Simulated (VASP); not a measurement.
Wanted: the native input for a VASP 6.6.1 run.

```yaml
Task: single point
Functional: PBEsol
Potentials_or_basis: VASP PAW PBE potentials, release 64 (Mg, S)
Cutoff: 600 eV
k_mesh: 7 × 7 × 4
Occupations: gaussian, width 0.02 eV
Spin: no spin polarisation
Dipole_correction: no
Further_INCAR_settings: ALGO = Normal; EDIFF = 1e-06; NBANDS = 16
```

The structure of MgS lies in POSCAR:

```
MgS
1.0
    4.0584388142      0.0000000000      0.0000000000
   -2.0292194071      3.5147111128      0.0000000000
    0.0000000000      0.0000000000      4.9561300633
Mg S
2 2
Direct
    0.3333333333      0.6666666667     -0.0624584765
    0.6666666667      0.3333333333      0.4375415235
    0.3333333333      0.6666666667      0.4374584765
    0.6666666667      0.3333333333      0.9374584765
```

One way to write it, as run:

INCAR

```
SYSTEM = MgS
PREC     = Accurate       ! precision mode
ENCUT    = 600            ! plane-wave cutoff, eV
EDIFF    = 1E-6           ! SCF threshold, eV
ISMEAR   = 0              ! smearing method
SIGMA    = 0.02           ! smearing width, eV
LREAL    = .FALSE.        ! projectors in reciprocal space
LASPH    = .TRUE.         ! aspherical terms in the spheres
NELM     = 120            ! most SCF steps
ALGO     = Normal         ! electronic algorithm
ISIF     = 2              ! what is computed and relaxed
LWAVE    = .FALSE.        ! write WAVECAR
LCHARG   = .FALSE.        ! write CHGCAR
GGA      = PS             ! functional
NBANDS   = 16             ! bands
GGA_COMPAT= .FALSE.
```

KPOINTS

```
regular mesh
0
G
  7 7 4
  0 0 0
```

Potentials or basis: VASP PAW PBE potentials, release 64 (Mg, S).

Command:

```console
$ cat potpaw_PBE.64/Mg/POTCAR potpaw_PBE.64/S/POTCAR > POTCAR
$ mpirun -np 1 vasp_std > vasp.out
```

It gave:

```json
{"Pressure": "15.0 GPa", "Band gap on the k mesh": "3.18 eV (least direct gap 3.25 eV)"}
```

Caveat: the cell stands under pressure; the PAW data sets were made with another functional, which shifts forces and pressure a little.

Run time: 28 s on 1 thread of Intel Xeon 8481C (shared host), peak memory 0.2 GiB.
